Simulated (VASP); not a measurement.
# SnGe2 (P-3m1) in VASP: relaxation of cell and atoms with PBE

Aim: the relaxation of cell and atoms of SnGe2 with PBE.

Everything below comes from runs of VASP 6.6.1. Logs are shortened: lines on timing, memory, paths and dates and some standing lists are left out, and cuts for length are marked.

**1. The cell of the first run**

The structure is trigonal, space group P-3m1 (No. 164). The conventional cell has a = 4.298 Å, b = 4.298 Å, c = 10.532 Å, α = 90.00°, β = 90.00°, γ = 120.00°. Within 3.5 Å of Sn (site symmetry 3m) lie 4 Ge at 2.66 to 2.70 Å. Ge (site symmetry 3m) has 3 Ge at 2.59 Å and 1 Sn at 2.70 Å within 3.4 Å. Ge (site symmetry 3m) has 1 Ge at 2.49 Å and 3 Sn at 2.66 Å within 3.3 Å.

**2. Relaxation of cell and atoms, PBE**

Contents of INCAR:

```
  PREC = Accurate
  ENCUT = 600
  EDIFF = 1E-7
  ISMEAR = 0
  SIGMA = 0.1
  LREAL = F
  LASPH = T
  NELM = 80
  ALGO = Fast
  ISIF = 3
  LWAVE = F
  LCHARG = F
  GGA = PE
  IBRION = 2
  NSW = 100
  EDIFFG = -0.01
```

Contents of KPOINTS:

```
regular mesh
0
Gamma
  12 12 4
```

Contents of POSCAR:

```
SnGe2
1.0
    4.2982449571      0.0000000000      0.0000000000
   -2.1491224786      3.7223893246      0.0000000000
    0.0000000000      0.0000000000     10.5317560911
Sn Ge
2 4
Direct
    0.6666666667      0.3333333333      0.2084517497
    0.3333333333      0.6666666667      0.7915482503
    0.3333333333      0.6666666667      0.5353592436
    0.0000000000      0.0000000000      0.8820165398
    0.6666666667      0.3333333333      0.4646407564
    0.0000000000      0.0000000000      0.1179834602
```

Potentials or basis: VASP PAW PBE potentials, release 64 (Sn_d, Ge_d).

The run is started by

```sh
$ cat potpaw_PBE.64/Sn_d/POTCAR potpaw_PBE.64/Ge_d/POTCAR > POTCAR
$ mpirun -np 1 vasp_std > vasp.out
```

OUTCAR:

```text
PREC = Accurate
   ENCUT = 600
   EDIFF = 1E-7
   ISMEAR = 0
   LREAL = F
   LASPH = T
   NELM = 80
   ISIF = 3
   GGA = PE
   IBRION = 2
   NSW = 100
   EDIFFG = -0.01

 ion  position               nearest neighbor table
   1  0.667  0.333  0.208-   6 2.66   6 2.66   6 2.66   5 2.70
   2  0.333  0.667  0.792-   4 2.66   4 2.66   4 2.66   3 2.70
   3  0.333  0.667  0.535-   5 2.59   5 2.59   5 2.59   2 2.70
   4  0.000  0.000  0.882-   6 2.49   2 2.66   2 2.66   2 2.66
   5  0.667  0.333  0.465-   3 2.59   3 2.59   3 2.59   1 2.70
   6  0.000  0.000  0.118-   4 2.49   1 2.66   1 2.66   1 2.66

  LATTYP: Found a hexagonal cell.
 ALAT       =     4.2982449571
 C/A-ratio  =     2.4502456692

  Lattice vectors:

 A1 = (   4.2982449571,   0.0000000000,   0.0000000000)
 A2 = (  -2.1491224786,   3.7223893246,   0.0000000000)
 A3 = (   0.0000000000,   0.0000000000,  10.5317560911)

Analysis of symmetry for initial positions (statically):
=====================================================================
 Subroutine PRICEL returns:
 Original cell was already a primitive cell.

 Routine SETGRP: Setting up the symmetry group for a
 hexagonal supercell.

 Subroutine GETGRP returns: Found 12 space group operations
 (whereof 12 operations were pure point group operations)
 out of a pool of 24 trial point group operations.

The static configuration has the point symmetry D_3d.

Analysis of symmetry for dynamics (positions and initial velocities):
=====================================================================
 Subroutine PRICEL returns:
 Original cell was already a primitive cell.

 Routine SETGRP: Setting up the symmetry group for a
 hexagonal supercell.

 Subroutine GETGRP returns: Found 12 space group operations
 (whereof 12 operations were pure point group operations)
 out of a pool of 24 trial point group operations.

The dynamic configuration has the point symmetry D_3d.

 Subroutine INISYM returns: Found 12 space group operations
 (whereof 12 operations are pure point group operations),
 and found     1 'primitive' translations

----------------------------------------------------------------------------------------

                                     Primitive cell

  volume of cell :     168.5054

  direct lattice vectors                    reciprocal lattice vectors
     4.298244957  0.000000000  0.000000000     0.232653097  0.134322328  0.000000000
    -2.149122479  3.722389325  0.000000000     0.000000000  0.268644656  0.000000000
     0.000000000  0.000000000 10.531756091     0.000000000  0.000000000  0.094950927

  length of vectors
     4.298244957  4.298244957 10.531756091     0.268644656  0.268644656  0.094950927

  position of ions in fractional coordinates (direct lattice)
     0.666666667  0.333333333  0.208451750
     0.333333333  0.666666667  0.791548250
     0.333333333  0.666666667  0.535359244
     0.000000000  0.000000000  0.882016540
     0.666666667  0.333333333  0.464640756
     0.000000000  0.000000000  0.117983460

  ion indices of the primitive-cell ions
   primitive index   ion index
                 1           1
                 2           2
                 3           3
                 4           4
                 5           5
                 6           6

----------------------------------------------------------------------------------------

 KPOINTS: regular mesh

Automatic generation of k-mesh.
 Grid dimensions read from file:
 generate k-points for:   12   12    4

 Generating k-lattice:

  Cartesian coordinates                     Fractional coordinates (reciprocal lattice)
     0.019387758  0.011193527  0.000000000     0.083333333 -0.000000000  0.000000000
     0.000000000  0.022387055  0.000000000     0.000000000  0.083333333  0.000000000
     0.000000000  0.000000000  0.023737732     0.000000000  0.000000000  0.250000000

  Length of vectors
     0.022387055  0.022387055  0.023737732

  Shift w.r.t. Gamma in fractional coordinates (k-lattice)
     0.000000000  0.000000000  0.000000000

 Subroutine IBZKPT returns following result:
 ===========================================

 Found     69 irreducible k-points:

 Following reciprocal coordinates:
            Coordinates               Weight
  0.000000  0.000000  0.000000      1.000000
  0.083333 -0.000000  0.000000      6.000000
  0.166667 -0.000000  0.000000      6.000000
  0.250000  0.000000  0.000000      6.000000
  0.333333 -0.000000  0.000000      6.000000
  0.416667  0.000000  0.000000      6.000000
[... 16 lines left out ...]
  0.166667 -0.000000  0.250000      6.000000
  0.000000  0.166667  0.250000      6.000000
 [... further k-points ...]
   k-points           NKPTS =     69   k-points in BZ     NKDIM =     69   number of bands    NBANDS=     50
   number of dos      NEDOS =    301   number of ions     NIONS =      6
   total plane-waves  NPLWV = 108864
   dimension x,y,z NGX =    36 NGY =   36 NGZ =   84
   dimension x,y,z NGXF=    72 NGYF=   72 NGZF=  168
   ions per type =               2   4
   NGX,Y,Z   is equivalent  to a cutoff of  13.92, 13.92, 13.26 a.u.
   NGXF,Y,Z  is equivalent  to a cutoff of  27.85, 27.85, 26.52 a.u.
 SYSTEM =  unknown system
   PREC   = accura    normal or accurate (medium, high low for compatibility)
   ISTART =      0    job   : 0-new  1-cont  2-samecut
   ICHARG =      2    charge: 1-file 2-atom 10-const
   ISPIN  =      1    spin polarized calculation?
   LNONCOLLINEAR =      F non collinear calculations
   LSORBIT =      F    spin-orbit coupling
   LASPH  =      T    aspherical Exc in radial PAW
   ENCUT  =  600.0 eV  44.10 Ry    6.64 a.u.   8.58  8.58 21.03*2*pi/ulx,y,z
   NELM   =     80;   NELMIN=  2; NELMDL= -5     # of ELM steps
   EDIFF  = 0.1E-06   stopping-criterion for ELM
   LREAL  =      F    real-space projection
   EDIFFG = -.1E-01   stopping-criterion for IOM
   NSW    =    100    number of steps for IOM
   IBRION =      2    ionic relax: 0-MD 1-quasi-New 2-CG
   NFREE  =      1    steps in history (QN), initial steepest desc. (CG)
   ISIF   =      3    stress and relaxation
   ISYM   =      2    0-nonsym 1-usesym 2-fastsym
   POTIM  = 0.5000    time-step for ionic-motion
   TEBEG  =    0.0;   TEEND  =   0.0 temperature during run
   PSTRESS=    0.0 pullay stress
   NELECT =      84.0000    total number of electrons
   NUPDOWN=      -1.0000    fix difference up-down
   EMIN   =  10.00;   EMAX   =-10.00  energy-range for DOS
   EFERMI =   0.00;   METHOD = LEGACY
   ISMEAR =     0;   SIGMA  =   0.10  broadening in eV -4-tet -1-fermi 0-gaus
   EFERMI_NEDOS =   21; number of points for ismear=-14 and -15
   IALGO  =     68    algorithm
   IMIX   =      4    mixing-type and parameters
     AMIX     =   0.40;   BMIX     =  1.00
     AMIX_MAG =   1.60;   BMIX_MAG =  1.00
  volume/ion in A,a.u.               =      28.08       189.52
  Fermi-wavevector in a.u.,A,eV,Ry     =   1.298066  2.452989 22.925471  1.684975
  Thomas-Fermi vector in A             =   2.429418
   LORBIT       =      0    0 simple, 1 ext, 2 COOP (PROOUT), +10 PAW based schemes
   GGA     = PE    functional components
   LHFCALC =     F    Hartree Fock is set to
   AEXX    =    0.0000 exact exchange contribution
   IVDW    =     0    specifies the selected vdW correction
   LEPSILON=     F    determine dielectric tensor
   LRPA    =     F    only Hartree local field effects (RPA)
 conjugate gradient relaxation of ions
 non-spin polarized calculation
 RMM-DIIS sequential band-by-band and
 Gauss-broadening in eV      SIGMA  =   0.10
  energy-cutoff  :      600.00
  volume of cell :      168.51
 maximum number of plane-waves:      5665
 NGX is ok and might be reduce to    36

--------------------------------------- Ionic step        1  -------------------------------------------

 number of electron      84.0000017 magnetization

 Free energy of the ion-electron system (eV)
  ---------------------------------------------------
  ext. energy  EPLUGINS =         0.00000000
  ---------------------------------------------------
  free energy    TOTEN  =       -25.47046881 eV

  energy without entropy =      -25.46677722  energy(sigma->0) =      -25.46862302

------------------------ aborting loop because EDIFF is reached ----------------------------------------

  FORCE on cell =-STRESS in cart. coord.  units (eV):
  Direction    XX          YY          ZZ          XY          YZ          ZX
  --------------------------------------------------------------------------------------
  -------------------------------------------------------------------------------------
  Total       -0.1405553     -0.1405553      0.0488081      0.0000000      0.0000000     -0.0000000
  in kB       -1.3364234     -1.3364234      0.4640759      0.0000000      0.0000000     -0.0000000
  external PRESSURE =      -0.7362570 kB  Pullay stress =       0.0000000 kB
[... 101 lines left out ...]
  FREE ENERGIE OF THE ION-ELECTRON SYSTEM (eV)
  ---------------------------------------------------
  free  energy   TOTEN  =       -25.4716491812 eV

  energy  without entropy=      -25.4684842872  energy(sigma->0) =      -25.47006673

[... ionic steps 4 to 11 ...]

--------------------------------------- Ionic step       12  -------------------------------------------

 number of electron      84.0000032 magnetization

------------------------ aborting loop because EDIFF is reached ----------------------------------------

  FORCE on cell =-STRESS in cart. coord.  units (eV):
  Direction    XX          YY          ZZ          XY          YZ          ZX
  --------------------------------------------------------------------------------------
  -------------------------------------------------------------------------------------
  Total       -0.0306240     -0.0306240     -0.0320593      0.0000000      0.0000000     -0.0000000
  in kB       -0.2916321     -0.2916321     -0.3053004      0.0000000      0.0000000     -0.0000000
  external PRESSURE =      -0.2961882 kB  Pullay stress =       0.0000000 kB
[... 65 lines left out ...]
  energy  without entropy=      -25.4690907535  energy(sigma->0) =      -25.47054791

--------------------------------------- Ionic step       14  -------------------------------------------

 number of electron      84.0000028 magnetization

 Free energy of the ion-electron system (eV)
  ---------------------------------------------------
  ext. energy  EPLUGINS =         0.00000000
  ---------------------------------------------------
  free energy    TOTEN  =       -25.47200616 eV

  energy without entropy =      -25.46907444  energy(sigma->0) =      -25.47054030

 E-fermi :   4.7269     XC(G=0):  -9.2362

 val. band max:        4.6962569222   @ k =   0.0833  -0.0000   0.0000
 cond. band min:       4.7690295906   @ k =   0.0833  -0.0000   0.2500
 fundamental gap:      0.0727726684
 Fermi energy:         4.7269162627

 k-point     1 :       0.0000    0.0000    0.0000
  band No.  band energies     occupation
      1     -20.1340      2.00000
      2     -20.1340      2.00000
      3     -20.0918      2.00000
      4     -20.0918      2.00000
      5     -20.0713      2.00000
      6     -20.0386      2.00000
[... 1261 lines left out ...]
     49       8.3326      0.00000
     50       8.5516      0.00000

 [... further k-points ...]

------------------------ aborting loop because EDIFF is reached ----------------------------------------

  FORCE on cell =-STRESS in cart. coord.  units (eV):
  Direction    XX          YY          ZZ          XY          YZ          ZX
  --------------------------------------------------------------------------------------
  -------------------------------------------------------------------------------------
  Total       -0.0344887     -0.0344887     -0.0276220      0.0000000      0.0000000     -0.0000000
  in kB       -0.3283524     -0.3283524     -0.2629777      0.0000000      0.0000000     -0.0000000
  external PRESSURE =      -0.3065608 kB  Pullay stress =       0.0000000 kB
[... 21 lines left out ...]
  FREE ENERGIE OF THE ION-ELECTRON SYSTEM (eV)
  ---------------------------------------------------
  free  energy   TOTEN  =       -25.4720061591 eV

  energy  without entropy=      -25.4690744447  energy(sigma->0) =      -25.47054030

 reached required accuracy - stopping structural energy minimisation
```

Wall time 2.4 h (1 thread of Oxide Virtual Turin-like, shared host); peak memory 0.7 GiB.

Results:

```
Free energy                           : -25.4720 eV
Relaxed volume                        : 28.05 Å³/atom
Relaxed cell                          : a = 4.292 Å, b = 4.292 Å, c = 10.550 Å, α = 90.00°, β = 90.00°, γ = 120.00°
Space group after relaxing (to 0.1 Å) : P-3m1 (No. 164)
Energy gained by relaxing             : 0.3 meV/atom
Ionic steps                           : 14
Pressure after relaxing               : 0.0 GPa
Largest force after relaxing          : 0.009 eV/Å
Band gap on the k mesh                : zero (bands 42 and 43 overlap by 0.36 eV)
```

Forces on the atoms (eV/Å):
```
Sn   0.000  0.000 -0.009
Sn   0.000  0.000  0.009
Ge   0.000  0.000 -0.007
Ge   0.000  0.000  0.002
Ge   0.000  0.000  0.007
Ge   0.000  0.000 -0.002
```

Step by step:
| step | energy change (eV) | largest force (eV/Å) | pressure (GPa) | volume (Å³) |
| --- | --- | --- | --- | --- |
| 1 | 0.0000 | 0.0983 | -0.07 | 168.51 |
| 2 | -0.0010 | 0.0582 | 0.03 | 168.19 |
| 3 | -0.0012 | 0.0375 | -0.02 | 168.04 |
| 4 | -0.0008 | 0.0731 | 0.16 | 167.73 |
| 5 | -0.0012 | 0.0401 | 0.23 | 167.96 |
| 6 | -0.0012 | 0.0336 | 0.09 | 168.00 |
| 7 | -0.0014 | 0.0220 | -0.01 | 168.33 |
| 8 | -0.0014 | 0.0206 | -0.05 | 168.37 |
| 9 | -0.0014 | 0.0225 | 0.00 | 168.34 |
| 10 | -0.0014 | 0.0212 | -0.03 | 168.35 |
| 11 | -0.0015 | 0.0106 | -0.08 | 168.31 |
| 12 | -0.0015 | 0.0114 | -0.03 | 168.24 |
| 13 | -0.0015 | 0.0080 | 0.09 | 168.26 |
| 14 | -0.0015 | 0.0090 | -0.03 | 168.29 |

Final structure:
```
Sn Ge
1.0
     4.29171    0.00000    0.00000
    -2.14586    3.71673    0.00000
     0.00000    0.00000   10.55006
Sn Ge
2 4
Direct
  0.66667 0.33333 0.20807
  0.33333 0.66667 0.79193
  0.33333 0.66667 0.53654
  0.00000 0.00000 0.88206
  0.66667 0.33333 0.46346
  0.00000 0.00000 0.11794
```

Caveat: semilocal functionals underestimate gaps, and a narrow one can read as zero; spin-orbit coupling is left out, which moves the levels of the heavy elements.

The gap in the log of VASP goes by the Fermi energy; the results here count the filled bands.